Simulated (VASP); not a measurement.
Wanted: the native input for a VASP 6.6.1 run.

```yaml
Task: single point
Functional: PBE
Potentials_or_basis: VASP PAW PBE potentials, release 64 (Sb_d_GW, Al, Bi_d)
Cutoff: 500 eV
k_mesh: 6 × 6 × 4
Occupations: fermi-dirac, width 0.02 eV
Spin: no spin polarisation
Dipole_correction: no
Second_run: valence_matched
Further_INCAR_settings: ALGO = Normal; EDIFF = 1e-06; NBANDS = 26
```

The structure of Al2BiSb lies in POSCAR:

```
Al2BiSb
1.0
    4.4882773447      0.0000000000      0.0000000000
    0.0000000000      4.4350566647      0.0000000000
    0.0000000000      0.0000000000      6.2613654792
Sb Al Bi
1 2 1
Direct
    0.0000000000      0.0000000000      0.0008500973
    0.0000000000      0.5000000000      0.7557571091
    0.5000000000      0.0000000000      0.2425486427
    0.5000000000      0.5000000000      0.5008441509
```

This cell differs from its parent crystal: uniaxial x strain +1.2%.

These files were run (other wordings do the same):

INCAR

```
SYSTEM = Al2BiSb
PREC = Accurate
ENCUT = 500
EDIFF = 1E-6
ISMEAR = -1
SIGMA = 0.02
LREAL = .FALSE.
LASPH = .TRUE.
NELM = 120
ALGO = Normal
ISIF = 2
LWAVE = .FALSE.
LCHARG = .FALSE.
GGA = PE
NBANDS = 26
GGA_COMPAT = .FALSE.
```

KPOINTS

```
regular mesh
0
G
  6 6 4
  0 0 0
```

Potentials or basis: VASP PAW PBE potentials, release 64 (Sb_d_GW, Al, Bi_d).

Command:

```console
$ cat potpaw_PBE.64/Sb_d_GW/POTCAR potpaw_PBE.64/Al/POTCAR potpaw_PBE.64/Bi_d/POTCAR > POTCAR
$ mpirun -np 1 vasp_std > vasp.out
```

Results of the run:

```yaml
Pressure: 0.6 GPa
Largest_force: 0.028 eV/Å
Band_gap_on_the_k_mesh: 0.39 eV, direct
```

Caveat: the cell differs from its parent crystal (uniaxial x strain +1.2%); spin-orbit coupling is left out, which moves the levels of the heavy elements.

Run time: 80 s on 1 thread of Intel(R) Xeon(R) 6975P-C (Granite Rapids) (shared host), peak memory 0.35 GiB.
